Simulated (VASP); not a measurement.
Wanted: the native input for a VASP 6.6.1 run.

```
Task                   : single point
Functional             : PBE
Dispersion             : D3(BJ)
Potentials or basis    : VASP PAW PBE potentials, release 64 (Mo_sv)
Cutoff                 : 400 eV
k mesh                 : 10 × 10 × 1
Occupations            : methfessel-paxton, width 0.1 eV
Spin                   : no spin polarisation
Dipole correction      : yes
Further INCAR settings : ALGO = Normal; EDIFF = 1e-06; NBANDS = 36; NELMDL = -8
```

The structure of Mo lies in POSCAR:

```
Mo
1.0
    3.1646185137      0.0000000000      0.0000000000
    0.0000000000      3.1646185137      0.0000000000
    0.0000000000      0.0000000000     25.6866380807
Mo
4
Direct
    0.0000000000      0.0000000000      0.5721604848
    0.5000000000      0.5000000000      0.6283549484
    1.0000000000      0.0000000000      0.6936966546
    0.5000000000      0.5000000000      0.7463324036
```

These files were run (other wordings do the same):

INCAR

```
PREC = Accurate
ENCUT = 400
EDIFF = 1E-6
ISMEAR = 1
SIGMA = 0.1
LREAL = False
LASPH = True
NELM = 120
ALGO = Normal
ISIF = 2
LWAVE = False
LCHARG = False
LDIPOL = True
IDIPOL = 3
DIPOL = 0.5 0.5 0.660
GGA = PE
IVDW = 12
NBANDS = 36
GGA_COMPAT = False
NELMDL = -8
```

KPOINTS

```
regular mesh
0
Gamma
  10 10 1
```

Potentials or basis: VASP PAW PBE potentials, release 64 (Mo_sv).

Run with:

```console
$ cat potpaw_PBE.64/Mo_sv/POTCAR > POTCAR
$ mpirun -np 1 vasp_std > vasp.out
```

Results of the run:

```yaml
Largest_force: 0.920 eV/Å
Band_gap_on_the_k_mesh: zero (band 28 reaches 1.74 eV, above the bottom of band 29 at -0.06 eV)
Dispersion_energy_per_atom: -0.449 eV
```

Wall time 3 min on 1 thread of Intel(R) Xeon(R) Platinum 8488C (Sapphire Rapids) (shared host), peak memory 0.34 GiB.
